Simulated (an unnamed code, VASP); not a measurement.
## Zr2BiN2: VASP beside the unnamed code

INCAR

```
SYSTEM = Zr2BiN2
PREC = Accurate
ENCUT = 600
EDIFF = 1E-7
ISMEAR = 0
SIGMA = 0.1
LREAL = .FALSE.
LASPH = .TRUE.
NELM = 100
ALGO = Normal
ISIF = 3
LWAVE = .FALSE.
LCHARG = .FALSE.
GGA = PE
IBRION = 2
NSW = 100
EDIFFG = -0.01
```

Contents of KPOINTS:

```
regular mesh
0
G
  12 12 6
  0 0 0
```

File POSCAR:

```
Zr2BiN2
1.0
    4.5062542500      0.0000000000      0.0000000000
   -2.2531271250      3.9025306564      0.0000000000
    0.0000000000      0.0000000000      5.8869010182
Zr Bi N
2 1 2
Direct
    0.6666666667      0.3333333333      0.0000000000
    0.0000000000      0.0000000000      0.0000000000
    0.0000000000      0.0000000000      0.5000000000
    0.3333333333      0.6666666667      0.1106039389
    0.3333333333      0.6666666667      0.8893960611
```

Input for the unnamed code:

```yaml
crystal:
  lattice:
    - [4.50625425, 0.0, 0.0]
    - [-2.253127125, 3.9025306564, 0.0]
    - [0.0, 0.0, 5.8869010182]
  atoms:
    - { symbol: Zr, position: [0.6666666667, 0.3333333333, 0.0] }
    - { symbol: Zr, position: [0.0, 0.0, 0.0] }
    - { symbol: Bi, position: [0.0, 0.0, 0.5] }
    - { symbol: "N", position: [0.3333333333, 0.6666666667, 0.1106039389] }
    - { symbol: "N", position: [0.3333333333, 0.6666666667, 0.8893960611] }
basis:
  ecutwfc: 420
kpoints:
  mp_grid: { grid: [12, 12, 6] }
hamiltonian:
  xc: pbe
scf:
  occupations: { method: gaussian, width: 0.1 }
output:
  forces: true
  stress: true
  eigenvalues: true
  write_density: true
  write_potential: true
  elf: true
  volumetric_format: npy
relax:
  adjacent_minimum: "off"
  f_tol: 0.01
  max_steps: 80
  cell: { stress_tol: 0.05 }
```

Change from the starting cell: species swapped into the La2Cu2I type (P-6m2, No. 187).

Alike in both runs: task relaxation of cell and atoms; functional PBE; k mesh 12 × 12 × 6; occupations gaussian, width 0.1 eV; no spin polarisation.

|  | VASP | unnamed code |
| --- | --- | --- |
| version | VASP 6.6.1 | unnamed code |
| potentials or method | VASP PAW PBE potentials, release 64 (Zr_sv, Bi_d, N) | scalar-relativistic, plane waves, PAW |
| plane-wave cutoff (eV) | 600 | 420 |
| valence electrons in the cell | 49 | 49 |

|  | VASP | unnamed code | unnamed code less VASP |
| --- | --- | --- | --- |
| gap on the k mesh at the Fermi level, each at its own relaxed structure (eV) | none | none | - |
| relaxed volume (Å³/atom) | 20.75 | 20.78 | +0.027 |
| relaxed length of the cell vector where the two differ most in proportion (Å) | 5.863 | 5.868 | +0.0053 |

A gap of «none» marks a metal or a gap that the smearing closes.

Neither program's run includes spin-orbit coupling.

Cost of the runs:

|  | VASP | unnamed code |
| --- | --- | --- |
| wall time | not given | 83 s |
| run on | 1 core | 1 thread |
| processor | AMD EPYC 9R45 (Zen 5) | Intel Xeon Platinum 8488C (Sapphire Rapids) |
| launch command | `mpirun -np 1 vasp_std > vasp.out` | `dft run input.yaml --threads 1 --pin off --max-ram 2560MiB --backend cpu --events-out ev --progress --plain --runs-dir out` |

Each run was timed once on a host shared with other jobs, which can slow it. The unnamed code's time covers its whole relaxation, of 5 steps. The unnamed code was a development build.
